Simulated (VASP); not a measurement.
Al3C, 8 atoms in the cell. The structure is hexagonal, space group P6_322 (No. 182). The conventional cell has a = 5.454 Å, b = 5.454 Å, c = 5.040 Å, α = 90.00°, β = 90.00°, γ = 120.00°. Within 2.9 Å of Al (site symmetry 2) lie 2 C at 2.21 Å. Within 2.9 Å of C (site symmetry 32) lie 6 Al at 2.21 Å. 

| Item | Value |
| --- | --- |
| Program | VASP 6.6.1 |
| Task | relaxation of cell and atoms |
| Functional | PBE |
| Potentials or basis | VASP PAW PBE potentials, release 64 (Al, C) |
| Cutoff | 600 eV |
| k mesh | 6 × 6 × 4 |
| Occupations | gaussian, width 0.1 eV |
| Spin | no spin polarisation |
| Dipole correction | no |
| Further INCAR settings | ALGO = Normal; EDIFF = 1e-07; IBRION = 2; EDIFFG = -0.04; NSW = 90; ISIF = 3 |

Potentials or basis: VASP PAW PBE potentials, release 64 (Al, C).

Command:

```sh
$ cat potpaw_PBE.64/Al/POTCAR potpaw_PBE.64/C/POTCAR > POTCAR
$ mpirun -np 1 vasp_std > vasp.out
```

Hardware: 1 thread of Intel(R) Xeon(R) 6975P-C (Granite Rapids), with other jobs on the host.

Q: Estimate the wall time of this run.

A: Wall time 2.8 min on 1 thread of Intel(R) Xeon(R) 6975P-C (Granite Rapids) (shared host), peak memory 0.32 GiB. Counts: scf iterations 97, k points 21, ion steps 11.
